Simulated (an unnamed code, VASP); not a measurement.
## Two plane-wave programs on Pd

```
Pd
1.0
     0.00000    1.92163    1.92163
     1.92163    0.00000    1.92163
     1.92163    1.92163    0.00000
Pd
1
Direct
  0.00000 0.00000 0.00000
```

Alike in both runs: functional LDA; k mesh 26 × 26 × 26; occupations fermi-dirac, width 0.15 eV; no spin polarisation.

The unnamed code relaxed the structure, and its values are those at the end. VASP's run is a single point on that final structure, the one shown.

|  | VASP | unnamed code |
| --- | --- | --- |
| version | VASP 6.6.1 | unnamed code |
| potentials or method | VASP PAW LDA potentials, release 64 (Pd), cutoff 520 eV | scalar-relativistic, plane waves, PAW |
| valence electrons in the cell | 10 | 18 |

The unnamed code gave:

```
gap on the k mesh at the Fermi level (eV) : none
pressure (GPa)                            : 0.0
```

Problem. Estimate VASP's values.

Solution. gap on the k mesh at the Fermi level (eV): none; pressure (GPa): 0.3.

LDA's correlation is that of Perdew and Zunger in VASP and of Perdew and Wang (1992) in the unnamed code. A gap of «none» marks a metal or a gap that the smearing closes. VASP's potentials hold 10 valence electrons a cell and the unnamed code's 18, so a difference there can come from the potentials and not from the codes.

Run times:

- unnamed code: 3.3 s of wall time on 4 threads of an Intel Xeon 6975P-C (Granite Rapids), started by `dft run input.yaml --threads 4 --pin off --max-ram 10240MiB --backend cpu --events-out ev --progress --plain --runs-dir out`.

Each run was timed once on a host shared with other jobs, which can slow it. The unnamed code's time covers its whole relaxation, of 4 steps. The unnamed code was a development build. These times show the scale of the cost.
